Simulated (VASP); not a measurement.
## Ga2PdS2: relaxation of cell and atoms with PBE

Ga2PdS2:

```
Ga Pd S
1.0
     4.50845    0.00000    0.00000
     0.00000    4.50845    0.00000
     0.00000    0.00000    5.70697
Ga Pd S
2 1 2
Direct
  0.50000 0.00000 0.21746
  0.00000 0.50000 0.21746
  0.50000 0.50000 0.27756
  0.00000 0.00000 0.06778
  0.00000 0.00000 0.56935
```

The cell was generated, and may not be a known phase.

```yaml
Program: VASP 6.6.1
Task: relaxation of cell and atoms
Functional: PBE
Potentials_or_basis: VASP PAW PBE potentials, release 64 (Ga_d, Pd, S)
Cutoff: 500 eV
k_mesh: 3 × 3 × 2
Occupations: gaussian, width 0.15 eV
Spin: no spin polarisation
Dipole_correction: no
Further_INCAR_settings: ALGO = Normal; EDIFF = 1e-07; IBRION = 2; EDIFFG = -0.08; NSW = 36; ISIF = 3
```

```json
{"Relaxed volume": "23.22 Å³/atom", "Relaxed cell": "a = 4.524 Å, b = 4.524 Å, c = 5.672 Å, α = 90.00°, β = 90.00°, γ = 90.00°", "Space group after relaxing (to 0.1 Å)": "P4mm (No. 99)", "Pressure after relaxing": "-0.1 GPa", "Largest force after relaxing": "0.035 eV/Å", "Band gap on the k mesh": "zero (bands 24 and 25 overlap by 0.63 eV)"}
```

Forces on the atoms (eV/Å):
```
Ga   0.000  0.000  0.017
Ga   0.000  0.000  0.017
Pd   0.000  0.000 -0.009
S    0.000  0.000 -0.035
S    0.000  0.000  0.010
```

Stress tensor (GPa, compression positive):
```
-0.10  0.00  0.00
 0.00 -0.10  0.00
 0.00  0.00  0.01
```

Final structure:
```
CELL_PARAMETERS angstrom
4.52366 0.00000 0.00000
0.00000 4.52366 0.00000
0.00000 0.00000 5.67249
ATOMIC_POSITIONS crystal
Ga 0.50000 0.00000 0.21715
Ga 0.00000 0.50000 0.21715
Pd 0.50000 0.50000 0.39330
S 0.00000 0.00000 0.94291
S 0.00000 0.00000 0.57911
```

Levels at points of the mesh, in eV from the Fermi level:
```tsv
k point	band 21	band 22	band 23	band 24	band 25	band 26	band 27	band 28
(0.00, 0.00, 0.00)	-2.34	-1.05	-1.05	-0.22	1.48	1.66	1.66	2.83
(0.00, 0.00, 0.50)	-2.18	-2.18	-2.13	-0.27	0.45	1.22	3.15	3.15
```

Wall time 13 min on 1 thread of Intel Xeon 8481C, with other jobs on the host, peak memory 0.24 GiB.

Caveat: the k points lie up to 0.55 Å⁻¹ apart in the final cell, too coarse for converged energies and pressures of a metal; the relaxation stopped at a loose force limit of 0.08 eV/Å, so its end isn't a converged minimum.
